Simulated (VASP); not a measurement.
# Au (Im-3m) in VASP: a series of runs

Au is run at these levels: LDA; tasks: single point, relaxation of cell and atoms.

Program: VASP 6.6.1. These are calculated values, not measurements. Logs are shortened: lines on timing, memory, paths and dates and some standing lists are left out, and cuts for length are marked.

## (1) The cell of the first run

It takes space group Im-3m (No. 229, cubic). The conventional cell has a = 3.213 Å, b = 3.213 Å, c = 3.213 Å, α = 90.00°, β = 90.00°, γ = 90.00°. Within 3.7 Å of Au (site symmetry m-3m) lie 14 Au at 2.78 to 3.21 Å.

This isn't the form of Au at room conditions, which is fcc.

## (2) Single point, LDA

Input file INCAR:

```
PREC = Accurate
ENCUT = 500
EDIFF = 1E-6
ISMEAR = 0
SIGMA = 0.1
LREAL = F
LASPH = T
NELM = 120
ALGO = Normal
ISIF = 2
LWAVE = F
LCHARG = T
LELF = T
LVHAR = T
NBANDS = 12
GGA_COMPAT = F
```

Input file KPOINTS:

```
Automatic mesh
0
Gamma
  14 14 14
```

Input file POSCAR:

```
Au
1.0
   -1.6062914272      1.6062914272      1.6062914272
    1.6062914272     -1.6062914272      1.6062914272
    1.6062914272      1.6062914272     -1.6062914272
Au
1
Direct
    0.0000000000      0.0000000000      0.0000000000
```

Potentials or basis: VASP PAW LDA potentials, release 64 (Au).

Launch:

```console
$ cat potpaw_LDA.64/Au/POTCAR > POTCAR
$ mpirun -np 1 vasp_std > vasp.out
```

OUTCAR:

```text
PREC = Accurate
   ENCUT = 500
   EDIFF = 1E-6
   ISMEAR = 0
   LREAL = F
   LASPH = T
   NELM = 120
   ISIF = 2

 ion  position               nearest neighbor table
   1  0.000  0.000  0.000-

  LATTYP: Found a body centered cubic cell.
 ALAT       =     3.2125828544

  Lattice vectors:

 A1 = (  -1.6062914272,   1.6062914272,   1.6062914272)
 A2 = (   1.6062914272,  -1.6062914272,   1.6062914272)
 A3 = (   1.6062914272,   1.6062914272,  -1.6062914272)

Analysis of symmetry for initial positions (statically):
=====================================================================
 Subroutine PRICEL returns:
 Original cell was already a primitive cell.

 Routine SETGRP: Setting up the symmetry group for a
 body centered cubic supercell.

 Subroutine GETGRP returns: Found 48 space group operations
 (whereof 48 operations were pure point group operations)
 out of a pool of 48 trial point group operations.

The static configuration has the point symmetry O_h .

Analysis of symmetry for dynamics (positions and initial velocities):
=====================================================================
 Subroutine PRICEL returns:
 Original cell was already a primitive cell.

 Routine SETGRP: Setting up the symmetry group for a
 body centered cubic supercell.

 Subroutine GETGRP returns: Found 48 space group operations
 (whereof 48 operations were pure point group operations)
 out of a pool of 48 trial point group operations.

The dynamic configuration has the point symmetry O_h .

 Subroutine INISYM returns: Found 48 space group operations
 (whereof 48 operations are pure point group operations),
 and found     1 'primitive' translations

----------------------------------------------------------------------------------------

                                     Primitive cell

  volume of cell :      16.5780

  direct lattice vectors                    reciprocal lattice vectors
    -1.606291427  1.606291427  1.606291427     0.000000000  0.311276018  0.311276018
     1.606291427 -1.606291427  1.606291427     0.311276018  0.000000000  0.311276018
     1.606291427  1.606291427 -1.606291427     0.311276018  0.311276018  0.000000000

  length of vectors
     2.782178364  2.782178364  2.782178364     0.440210767  0.440210767  0.440210767

  position of ions in fractional coordinates (direct lattice)
     0.000000000  0.000000000  0.000000000

  ion indices of the primitive-cell ions
   primitive index   ion index
                 1           1

----------------------------------------------------------------------------------------

 KPOINTS: Automatic mesh

Automatic generation of k-mesh.
 Grid dimensions read from file:
 generate k-points for:   14   14   14

 Generating k-lattice:

  Cartesian coordinates                     Fractional coordinates (reciprocal lattice)
     0.000000000  0.022234001  0.022234001     0.071428571  0.000000000  0.000000000
     0.022234001  0.000000000  0.022234001     0.000000000  0.071428571  0.000000000
     0.022234001  0.022234001  0.000000000     0.000000000  0.000000000  0.071428571

  Length of vectors
     0.031443626  0.031443626  0.031443626

  Shift w.r.t. Gamma in fractional coordinates (k-lattice)
     0.000000000  0.000000000  0.000000000

 Subroutine IBZKPT returns following result:
 ===========================================

 Found    104 irreducible k-points:

 Following reciprocal coordinates:
            Coordinates               Weight
  0.000000  0.000000  0.000000      1.000000
  0.071429  0.000000  0.000000     12.000000
  0.142857  0.000000  0.000000     12.000000
  0.214286  0.000000  0.000000     12.000000
  0.285714  0.000000  0.000000     12.000000
  0.357143  0.000000  0.000000     12.000000
[... 16 lines left out ...]
  0.285714  0.285714  0.000000     24.000000
  0.357143  0.285714  0.000000     24.000000
 [... further k-points ...]
   k-points           NKPTS =    104   k-points in BZ     NKDIM =    104   number of bands    NBANDS=     12
   number of dos      NEDOS =    301   number of ions     NIONS =      1
   total plane-waves  NPLWV =   8000
   dimension x,y,z NGX =    20 NGY =   20 NGZ =   20
   dimension x,y,z NGXF=    40 NGYF=   40 NGZF=   40
   ions per type =               1
   NGX,Y,Z   is equivalent  to a cutoff of  11.95, 11.95, 11.95 a.u.
   NGXF,Y,Z  is equivalent  to a cutoff of  23.90, 23.90, 23.90 a.u.
 SYSTEM =  unknown system
   PREC   = accura    normal or accurate (medium, high low for compatibility)
   ISTART =      0    job   : 0-new  1-cont  2-samecut
   ICHARG =      2    charge: 1-file 2-atom 10-const
   ISPIN  =      1    spin polarized calculation?
   LNONCOLLINEAR =      F non collinear calculations
   LSORBIT =      F    spin-orbit coupling
   LASPH  =      T    aspherical Exc in radial PAW
   ENCUT  =  500.0 eV  36.75 Ry    6.06 a.u.   5.07  5.07  5.07*2*pi/ulx,y,z
   NELM   =    120;   NELMIN=  2; NELMDL= -5     # of ELM steps
   EDIFF  = 0.1E-05   stopping-criterion for ELM
   LREAL  =      F    real-space projection
   EDIFFG = 0.1E-04   stopping-criterion for IOM
   NSW    =      0    number of steps for IOM
   IBRION =     -1    ionic relax: 0-MD 1-quasi-New 2-CG
   NFREE  =      0    steps in history (QN), initial steepest desc. (CG)
   ISIF   =      2    stress and relaxation
   ISYM   =      2    0-nonsym 1-usesym 2-fastsym
   POTIM  = 0.5000    time-step for ionic-motion
   TEBEG  =    0.0;   TEEND  =   0.0 temperature during run
   PSTRESS=    0.0 pullay stress
   NELECT =      11.0000    total number of electrons
   NUPDOWN=      -1.0000    fix difference up-down
   EMIN   =  10.00;   EMAX   =-10.00  energy-range for DOS
   EFERMI =   0.00;   METHOD = LEGACY
   ISMEAR =     0;   SIGMA  =   0.10  broadening in eV -4-tet -1-fermi 0-gaus
   EFERMI_NEDOS =   21; number of points for ismear=-14 and -15
   IALGO  =     38    algorithm
   IMIX   =      4    mixing-type and parameters
     AMIX     =   0.40;   BMIX     =  1.00
     AMIX_MAG =   1.60;   BMIX_MAG =  1.00
  volume/ion in A,a.u.               =      16.58       111.87
  Fermi-wavevector in a.u.,A,eV,Ry     =   1.427890  2.698321 27.740504  2.038870
  Thomas-Fermi vector in A             =   2.548011
   LORBIT       =      0    0 simple, 1 ext, 2 COOP (PROOUT), +10 PAW based schemes
   GGA     = CA    functional components
   LHFCALC =     F    Hartree Fock is set to
   AEXX    =    0.0000 exact exchange contribution
   IVDW    =     0    specifies the selected vdW correction
   LEPSILON=     F    determine dielectric tensor
   LRPA    =     F    only Hartree local field effects (RPA)
 non-spin polarized calculation
 Gauss-broadening in eV      SIGMA  =   0.10
  energy-cutoff  :      500.00
  volume of cell :       16.58
 maximum number of plane-waves:       432
   NGX = 11   NGY = 11   NGZ = 11

 number of electron      11.0000004 magnetization

 Free energy of the ion-electron system (eV)
  ---------------------------------------------------
  ext. energy  EPLUGINS =         0.00000000
  ---------------------------------------------------
  free energy    TOTEN  =        -4.42416687 eV

  energy without entropy =       -4.42338591  energy(sigma->0) =       -4.42377639

 E-fermi :   9.7618     XC(G=0): -13.1477

 val. band max:        9.7240595267   @ k =   0.5000   0.5000   0.0714
 cond. band min:       9.8695446815   @ k =   0.3571   0.0714   0.0714
 fundamental gap:      0.1454851548
 Fermi energy:         9.7618140411

 k-point     1 :       0.0000    0.0000    0.0000
  band No.  band energies     occupation
      1      -0.4388      2.00000
      2       4.6980      2.00000
      3       4.6980      2.00000
      4       4.6980      2.00000
      5       6.7562      2.00000
      6       6.7562      2.00000
      7      26.2315      0.00000
      8      26.2315      0.00000
      9      26.2315      0.00000
     10      34.4935      0.00000
     11      34.4935      0.00000
     12      34.4935      0.00000

 k-point     2 :       0.0714    0.0000    0.0000
  band No.  band energies     occupation
      1      -0.2457      2.00000
      2       4.6341      2.00000
      3       4.7027      2.00000
      4       4.8382      2.00000
      5       6.6789      2.00000
      6       6.7608      2.00000
      7      26.2463      0.00000
      8      26.2866      0.00000
      9      26.4884      0.00000
     10      32.4631      0.00000
     11      32.5922      0.00000
     12      33.8376      0.00000

 k-point     3 :       0.1429    0.0000    0.0000
  band No.  band energies     occupation
      1       0.3068      2.00000
      2       4.4597      2.00000
      3       4.7093      2.00000
      4       5.2466      2.00000
      5       6.5160      2.00000
      6       6.7770      2.00000
      7      25.7259      0.00000
      8      26.1728      0.00000
      9      27.2259      0.00000
     10      30.5247      0.00000
     11      31.0374      0.00000
     12      32.1253      0.00000
[... 286 lines left out ...]
 k-point    23 :       0.2857    0.2857    0.0000
  band No.  band energies     occupation
      1       3.1796      2.00000
      2       4.1490      2.00000
      3       4.8851      2.00000
      4       6.6795      2.00000
      5       7.0980      2.00000
      6      11.9887      0.00000
      7      15.0161      0.00000
      8      17.6165      0.00000
      9      24.2333      0.00000
     10      30.1529      0.00000
     11      31.9148      0.00000
     12      37.5733      0.00000

 k-point    24 :       0.3571    0.2857    0.0000
  band No.  band energies     occupation
      1       3.2131      2.00000
      2       4.2526      2.00000
      3       4.8264      2.00000
      4       6.8008      2.00000
      5       7.0787      2.00000
      6      13.1873      0.00000
      7      14.2561      0.00000
      8      16.6236      0.00000
      9      24.2739      0.00000
     10      30.6030      0.00000
     11      31.2062      0.00000
     12      37.6306      0.00000

 [... further k-points ...]
[... 5 lines left out ...]
  --------------------------------------------------------------------------------------
  -------------------------------------------------------------------------------------
  Total        0.0535816      0.0535816      0.0535816     -0.0000000      0.0000000      0.0000000
  in kB        5.1783695      5.1783695      5.1783695     -0.0000000      0.0000000      0.0000000
  external PRESSURE =       5.1783695 kB  Pullay stress =       0.0000000 kB

 VOLUME and BASIS-vectors are now :
 -----------------------------------------------------------------------------
  energy-cutoff  :      500.00
  volume of cell :       16.58
      direct lattice vectors                 reciprocal lattice vectors
    -1.606291427  1.606291427  1.606291427     0.000000000  0.311276018  0.311276018
     1.606291427 -1.606291427  1.606291427     0.311276018  0.000000000  0.311276018
     1.606291427  1.606291427 -1.606291427     0.311276018  0.311276018  0.000000000

 POSITION                                       TOTAL-FORCE (eV/Angst)
 -----------------------------------------------------------------------------------
      0.00000      0.00000      0.00000        -0.000000     -0.000000     -0.000000
 -----------------------------------------------------------------------------------
    total drift:                                0.000000     -0.000000      0.000000

  FREE ENERGIE OF THE ION-ELECTRON SYSTEM (eV)
  ---------------------------------------------------
  free  energy   TOTEN  =        -4.4241668651 eV

  energy  without entropy=       -4.4233859064  energy(sigma->0) =       -4.42377639
```

It took 11 s on 1 thread of Intel Xeon 8481C, shared host; peak memory 0.13 GiB.

Results:

```yaml
Free_energy: -4.4242 eV
Pressure: 0.5 GPa
Band_gap_on_the_k_mesh: zero (an odd number of electrons rules out a gap without spin polarisation)
```

Caveat: spin-orbit coupling is left out, which moves the levels of the heavy elements.

## (3) Relaxation of cell and atoms, LDA

Input file INCAR:

```
PREC = Accurate ; ENCUT = 500
EDIFF = 1E-7 ; ISMEAR = -1
SIGMA = 0.15 ; LREAL = F
LASPH = T ; NELM = 120
ALGO = Normal ; ISIF = 3
LWAVE = F ; LCHARG = F
GGA = CA ; IBRION = 2
NSW = 80 ; EDIFFG = -0.001
GGA_COMPAT = F ; NELMIN = 4
```

Input file KPOINTS:

```
Automatic mesh
0
Gamma
  16 16 16
```

POSCAR is that of step 2.

Potentials or basis: VASP PAW LDA potentials, release 64 (Au).

Launch:

```console
$ cat potpaw_LDA.64/Au/POTCAR > POTCAR
$ mpirun -np 1 vasp_std > vasp.out
```

It took 35 s on 1 thread of Intel Xeon 8481C, shared host; peak memory 0.14 GiB.

It converged, with:

```yaml
Free_energy: -4.4339 eV
Relaxed_volume: 16.65 Å³/atom
Relaxed_cell: a = 2.786 Å, b = 2.786 Å, c = 2.786 Å, α = 109.47°, β = 109.47°, γ = 109.47°
Space_group_after_relaxing_to_0.1_Å: Im-3m (No. 229)
Energy_gained_by_relaxing: 0.2 meV/atom
Ionic_steps: 3
Pressure_after_relaxing: 0.0 GPa
Band_gap_on_the_k_mesh: zero (an odd number of electrons rules out a gap without spin polarisation)
```

Step by step:
```
step  energy change (eV)  largest force (eV/Å)  pressure (GPa)  volume (Å³)
   1              0.0000                0.0000            0.88        16.58
   2              0.0005                0.0000           -1.58        16.80
   3             -0.0002                0.0000            0.00        16.65
```

Final structure:
```yaml
crystal:
  lattice:
    - [-1.60874, 1.60874, 1.60874]
    - [1.60874, -1.60874, 1.60874]
    - [1.60874, 1.60874, -1.60874]
  atoms:
    - { symbol: Au, position: [0.00000, 0.00000, 0.00000] }
```

Levels at points of the mesh, in eV from the Fermi level:
```tsv
k point	band 3	band 4	band 5	band 6	band 7	band 8	band 9
(0.00, 0.00, 0.00)	-5.04	-5.04	-3.00	-3.00	16.46	16.46	16.46
(0.50, 0.00, 0.00)	-3.15	-2.78	-1.38	-0.79	3.69	12.33	13.98
(0.50, 0.50, 0.50)	-1.78	-1.78	-1.78	6.25	6.25	6.25	9.97
```

Caveat: spin-orbit coupling is left out, which moves the levels of the heavy elements.

The gap in the log of VASP goes by the Fermi energy; the results here count the filled bands.